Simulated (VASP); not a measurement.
The system is HgTe.

```
Hg Te
1.0
     4.64244    0.00600   -0.00079
    -2.31603    3.97189   -0.01288
    -0.00177   -0.03433   10.34840
Hg Te
3 3
Direct
  0.29206 0.28048 0.99477
  0.99329 0.68827 0.65326
  0.72694 0.97788 0.33837
  0.48695 0.47550 0.47800
  0.99824 0.51832 0.17566
  0.49915 0.98264 0.83729
```

Base run:

```yaml
Program: VASP 6.6.1
Functional: PBE
Potentials_or_basis: VASP PAW PBE potentials, release 64 (Hg, Te)
Cutoff: 520 eV
k_mesh: 6 × 6 × 2
Occupations: gaussian, width 0.02 eV
Spin: no spin polarisation
```

Its results: pressure 3.5 GPa; largest force 2.710 eV/Å.

Problem. The run is repeated on the same cell with these changes: k mesh from 6 × 6 × 2 to 1 × 1 × 1. What comes out?

Solution. Pressure 21.4 GPa; largest force 2.986 eV/Å.

Caveats: some runs use coarse meshes; forces of over 1 eV/Å act on the atoms, so gaps and moduli don't describe the material at rest; the cell stands under pressure (at least some runs).

Cost: of two timed runs behind this (PBE single point; inputs of 6 atoms), the shorter needed 36 s of wall time and the longer 7.2 min, on one MPI rank of Intel Xeon 8259CL. Launch command of the longer: `mpirun -np 1 vasp_std > vasp.out`. The hosts were shared, so the times are rough.
